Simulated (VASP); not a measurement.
Set up this calculation in VASP 6.6.1, as the native input.

* Task: single point
* Functional: PBE
* Potentials or basis: VASP PAW PBE potentials, release 64 (Si, C)
* Cutoff: 600 eV
* k mesh: 16 × 16 × 16
* Occupations: gaussian, width 0.02 eV
* Spin: no spin polarisation
* Dipole correction: no
* Further INCAR settings: ALGO = Normal; EDIFF = 1e-06; NBANDS = 11

The structure of SiC lies in POSCAR:

```
SiC
1.0
    0.0000000000      2.0294057181      2.0294057181
    2.0294057181      0.0000000000      2.0294057181
    2.0294057181      2.0294057181      0.0000000000
Si C
1 1
Direct
    0.0000000000      0.0000000000      0.0000000000
    0.2500000000      0.2500000000      0.2500000000
```

One way to write it, as run:

INCAR

```
ALGO = Normal
EDIFF = 1E-6
ENCUT = 600
GGA = PE
GGA_COMPAT = F
ISIF = 2
ISMEAR = 0
LASPH = T
LCHARG = F
LREAL = F
LWAVE = F
NBANDS = 11
NELM = 120
PREC = Accurate
SIGMA = 0.02
```

KPOINTS

```
k-points
0
Gamma
  16 16 16
```

Potentials or basis: VASP PAW PBE potentials, release 64 (Si, C).

Command:

```bash
$ cat potpaw_PBE.64/Si/POTCAR potpaw_PBE.64/C/POTCAR > POTCAR
$ mpirun -np 1 vasp_std > vasp.out
```

Results of the run:

```
Pressure               : 74.7 GPa
Band gap on the k mesh : 1.13 eV (least direct gap 4.72 eV)
```

Caveat: the cell stands under pressure.

Run time: 12 s on 1 thread of Intel Xeon 8481C, with other jobs on the host, peak memory 0.15 GiB.
